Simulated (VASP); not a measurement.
# Sc2NbAl3V6N12 (P1) in VASP: further runs, part 2 of 2

VASP 6.6.1. Earlier steps stand in the parts before.

## Step 4: Single point, PBE

INCAR reads:

```
PREC = Accurate
ENCUT = 520
EDIFF = 1E-6
ISMEAR = 0
SIGMA = 0.1
LREAL = Auto
LASPH = True
NELM = 100
ALGO = Normal
ISIF = 2
LWAVE = False
LCHARG = True
GGA = PE
LELF = True
LVHAR = True
NBANDS = 109
ISYM = 0
```

KPOINTS reads:

```
Automatic mesh
0
Gamma
  3 3 2
  0 0 0.5
```

POSCAR reads:

```
Sc2NbAl3V6N12
1.0
   -4.1751563127     -4.1875015416      0.0045743564
   -0.0459802764      4.2289074616      4.2196996879
   -4.2102500634      4.2271696487     -4.1719815987
N Al Sc V Nb
12 3 2 6 1
Direct
    0.1734116281      0.3459563131      0.8372200463
    0.6704615932      0.3372624697      0.8392723296
    0.4867199210      0.4903252076      0.4935677403
    1.0108722515      0.5053165022      0.4854965835
    0.3309692923      0.6520772560      0.1738665164
    0.8215308149      0.6537681542      0.1665061890
    0.1745227663      0.8276694329      0.8240022453
    0.6467206932      0.8129367803      0.8369327081
    0.4915965761     -0.0063249408      0.4913054069
    0.0135032167      0.0111520719      0.4865621042
    0.3394574611      0.1885835957      0.1831267821
    0.8472222377      0.1833209918      0.1768783911
    0.6668156899      0.3302270732      0.3447622184
    0.1692907325      0.3417949523      0.3366108218
    0.3367082298      0.6681333902      0.6475014333
    0.8341133225      0.1632639851      0.6702422949
    0.8330147379      0.6689194394      0.6611369244
    0.0136018193     -0.0044300129      1.0073059874
    0.3277528398      0.1599091354      0.6830744306
    0.4778121560      0.4588998119      0.9894464361
    0.0149962645      0.5393256693      1.0078670289
    0.6871913419      0.8356995422      0.3153430078
    0.1651740559      0.8506359122      0.3114170662
    0.4924942970      0.9980001326      0.0091018741
```

Potentials or basis: VASP PAW PBE potentials, release 64 (N, Al, Sc_sv, V_sv, Nb_sv).

On the command line:

```console
cat potpaw_PBE.64/N/POTCAR potpaw_PBE.64/Al/POTCAR potpaw_PBE.64/Sc_sv/POTCAR potpaw_PBE.64/V_sv/POTCAR potpaw_PBE.64/Nb_sv/POTCAR > POTCAR
mpirun -np 1 vasp_std > vasp.out
```

OUTCAR:

```text
PREC = Accurate
   ENCUT = 520
   EDIFF = 1E-6
   ISMEAR = 0
   LREAL = Auto
   LASPH = True
   NELM = 100
   ISIF = 2
   GGA = PE
   ISYM = 0

 ion  position               nearest neighbor table
   1  0.173  0.346  0.837-  20 1.93  19 2.09  16 2.13  15 2.16  18 2.19  21 2.21
   2  0.670  0.337  0.839-  20 1.97  19 2.10  16 2.14  24 2.14  17 2.14  21 2.17
   3  0.487  0.490  0.494-  14 1.99  15 2.03  13 2.06  17 2.16  19 2.19  22 2.21
   4  0.011  0.505  0.485-  14 1.99  13 2.05  15 2.05  17 2.18  23 2.19  16 2.22
   5  0.331  0.652  0.174-  14 1.99  21 2.04  22 2.10  23 2.13  24 2.15  20 2.22
   6  0.822  0.654  0.167-  22 1.97  21 1.98  23 2.07  13 2.11  18 2.11  20 2.20
   7  0.175  0.828  0.824-  19 2.00  21 2.00  15 2.10  17 2.12  24 2.12  18 2.16
[... 1174 lines left out ...]
  external PRESSURE =       5.3937250 kB  Pullay stress =       0.0000000 kB

 VOLUME and BASIS-vectors are now :
 -----------------------------------------------------------------------------
  energy-cutoff  :      520.00
  volume of cell :      223.41
      direct lattice vectors                 reciprocal lattice vectors
    -4.175156313 -4.187501542  0.004574356    -0.158809135 -0.080378829  0.078823747
    -0.045980276  4.228907462  4.219699688    -0.078109611  0.078051833  0.157910412
    -4.210250063  4.227169649 -4.171981599    -0.079177135  0.078856440 -0.079891271

 POSITION                                       TOTAL-FORCE (eV/Angst)
 -----------------------------------------------------------------------------------
     -4.26483      4.27593     -2.03224        -0.020122      0.012112      0.021757
     -6.34834      2.16644     -2.07522        -0.015520      0.020393     -0.054070
     -4.13272      2.12179      0.01210         0.051108     -0.008289     -0.001947
     -2.11269      4.14369      0.10685        -0.003376     -0.042262      0.021039
     -2.14385      2.10660      2.02772        -0.005459     -0.007916     -0.000049
     -4.16111      0.02841      2.06780         0.016464     -0.014851     -0.021734
[... 16 lines left out ...]
     -2.03988      4.22201      2.29096        -0.039916     -0.013347     -0.045409
     -2.14045      2.19660      4.17554        -0.012627     -0.024732      0.000692
 -----------------------------------------------------------------------------------
    total drift:                                0.016109      0.009933     -0.000612

  FREE ENERGIE OF THE ION-ELECTRON SYSTEM (eV)
  ---------------------------------------------------
  free  energy   TOTEN  =      -215.5815345075 eV

  energy  without entropy=     -215.5446547792  energy(sigma->0) =     -215.56309464
```

OSZICAR:

```text
N       E                     dE             d eps       ncg     rms          rms(c)
DAV:   1     0.289243329602E+04    0.28924E+04   -0.92776E+04  1962   0.186E+03
DAV:   2     0.219267610537E+03   -0.26732E+04   -0.26157E+04  1962   0.630E+02
DAV:   3    -0.219952413171E+03   -0.43922E+03   -0.42250E+03  2922   0.233E+02
[... 17 lines left out ...]
DAV:  21    -0.215581538323E+03   -0.61308E-05   -0.32716E-04  2844   0.742E-02    0.417E-02
DAV:  22    -0.215581546653E+03   -0.83297E-05   -0.99350E-05  3212   0.438E-02    0.414E-02
DAV:  23    -0.215581534724E+03    0.11928E-04   -0.54846E-05  2660   0.309E-02    0.109E-02
DAV:  24    -0.215581536249E+03   -0.15251E-05   -0.87862E-06  2012   0.152E-02    0.170E-02
DAV:  25    -0.215581534626E+03    0.16239E-05   -0.55415E-06  1604   0.114E-02    0.431E-03
DAV:  26    -0.215581534507E+03    0.11804E-06   -0.81815E-07  1324   0.554E-03
   1 F= -.21558153E+03 E0= -.21556309E+03  d E =-.368797E-01
```

Wall time 11 min (1 thread of Intel Xeon Platinum 8488C (Sapphire Rapids), shared host); peak memory 0.43 GiB.

Results:

```yaml
Free_energy: -215.5815 eV
Pressure: 0.5 GPa
Largest_force: 0.073 eV/Å
Band_gap_on_the_k_mesh: zero (bands 91 and 92 overlap by 0.29 eV)
```

Forces on the atoms (eV/Å):
```
N   -0.020  0.012  0.022
N   -0.016  0.020 -0.054
N    0.051 -0.008 -0.002
N   -0.003 -0.042  0.021
N   -0.005 -0.008  0.000
N    0.016 -0.015 -0.022
N   -0.056 -0.016  0.002
N    0.003  0.058 -0.028
N    0.037  0.000  0.001
N    0.005 -0.026  0.047
N   -0.021 -0.009  0.002
N    0.005  0.017  0.011
Al   0.003  0.006  0.003
Al  -0.001 -0.004  0.005
Al  -0.001  0.003 -0.003
Sc   0.013 -0.006  0.007
Sc   0.004  0.000  0.005
V    0.036  0.023  0.003
V    0.009 -0.017  0.025
V   -0.040  0.049  0.037
V    0.028 -0.029 -0.031
V    0.005  0.030 -0.006
V   -0.040 -0.013 -0.045
Nb  -0.013 -0.025  0.001
```

Caveat: the k points lie up to 0.43 Å⁻¹ apart; the run has no spin polarisation. With open d or f shells a metallic result of PBE can be an artefact of self-interaction; +U or a hybrid may open a gap.

## Step 5: Overview

```csv
cell,gap on the mesh (eV),pressure (GPa),largest force (eV/Å)
"a = 5.940, b = 5.946, c = 7.234 Å, angles 90.1, 90.1, 119.2°, 24 atoms, atomic positions A",none,0.5,0.07
"a = 6.018, b = 5.937, c = 7.227 Å, angles 89.9, 89.9, 120.3°, 24 atoms, atomic positions B",none,0.6,0.07
"a = 5.913, b = 5.974, c = 7.280 Å, angles 89.4, 90.2, 119.7°, 24 atoms, atomic positions C",none,0.5,0.07
```

Alike in all rows: task single point; level PBE; potentials or basis VASP PAW PBE potentials, release 64 (N, Al, Sc_sv, V_sv, Nb_sv); no spin polarisation; k mesh 3 × 3 × 2, shifted; cutoff (eV) 520; smearing gaussian 0.1 eV.

Caveats: all runs use coarse meshes; the run has no spin polarisation.

Total energies depend on the potentials used, so only differences within one code and one set of settings carry meaning.
